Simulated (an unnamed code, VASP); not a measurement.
Two plane-wave programs on SrO

File POSCAR:

```
SrO
1.0
    0.0000000000      2.5798923266      2.5798923266
    2.5798923266      0.0000000000      2.5798923266
    2.5798923266      2.5798923266      0.0000000000
Sr O
1 1
Direct
    0.0000000000      0.0000000000      0.0000000000
    0.5000000000      0.5000000000      0.5000000000
```

INCAR.step1

```
SYSTEM = SrO
  ALGO = Normal
  EDIFF = 1E-5
  ENCUT = 520
  GGA = PE
  ISIF = 2
  ISMEAR = 0
  LASPH = .True.
  LCHARG = .False.
  LREAL = .False.
  LWAVE = .True.
  NBANDS = 15
  NELM = 60
  PREC = Accurate
  SIGMA = 0.01
```

INCAR.step2

```
SYSTEM = SrO
  AEXX = 0.5
  ALGO = Normal
  EDIFF = 1E-6
  ENCUT = 520
  GGA = PE
  ISIF = 2
  ISMEAR = 0
  ISTART = 1
  LASPH = .True.
  LCHARG = .False.
  LHFCALC = .True.
  LREAL = .False.
  LWAVE = .False.
  NBANDS = 15
  NELM = 60
  PREC = Accurate
  PRECFOCK = Normal
  SIGMA = 0.01
```

Contents of KPOINTS:

```
k-points
0
Gamma
  4 4 4
  0 0 0
```

Input for the unnamed code:

```yaml
crystal:
  lattice:
    - [0.0, 2.5798923266, 2.5798923266]
    - [2.5798923266, 0.0, 2.5798923266]
    - [2.5798923266, 2.5798923266, 0.0]
  atoms:
    - { symbol: Sr, position: [0.0, 0.0, 0.0] }
    - { symbol: O, position: [0.5, 0.5, 0.5] }
kpoints:
  mp_grid: { grid: [4, 4, 4] }
hamiltonian:
  xc: { exchange: pbe, correlation: pbe, exx: { coeff: 0.5 } }
scf:
  occupations: { method: fixed }
  n_extra_bands: 4
output:
  forces: true
  stress: true
  eigenvalues: true
```

Alike in both runs: task single point; functional PBE-based global hybrid with a share of 0.5 of exact exchange; k mesh 4 × 4 × 4; no spin polarisation.

|  | VASP | unnamed code |
| --- | --- | --- |
| version | VASP 6.6.1 | unnamed code |
| potentials or method | VASP PAW PBE potentials, release 64 (Sr_sv, O) | plane waves |
| plane-wave cutoff (eV) | 520 | 420 |
| occupations | gaussian, width 0.01 eV | fixed |
| valence electrons in the cell | 16 | 16 |

```tsv
	VASP	unnamed code	unnamed code less VASP
gap on the k mesh at the Fermi level (eV)	7.84	7.85	+0.007
pressure (GPa)	-2.3	-2.5	-0.24
```

VASP's potentials were made for PBE, not for PBE-based global hybrid. The unnamed code's warnings: stress exchange threshold loose, stress scf threshold loose.

The k mesh is coarse, so the values compare programs but aren't converged.

Run times:

|  | unnamed code | VASP |
| --- | --- | --- |
| wall time | 5 s | not given |
| run on | 4 threads | 1 core |
| processor | Arm Neoverse N1 | Intel Xeon Platinum 8259CL (Skylake/Cascade Lake) |
| launch command | `dft run input.yaml --threads 4 --pin off --max-ram 3686MiB --backend cpu --events-out ev --progress --plain --runs-dir out` | `mpirun -np 1 vasp_std > vasp.out` |

Each run was timed once on a host shared with other jobs, which can slow it. A run may also have computed things that aren't shown. The unnamed code was a development build.
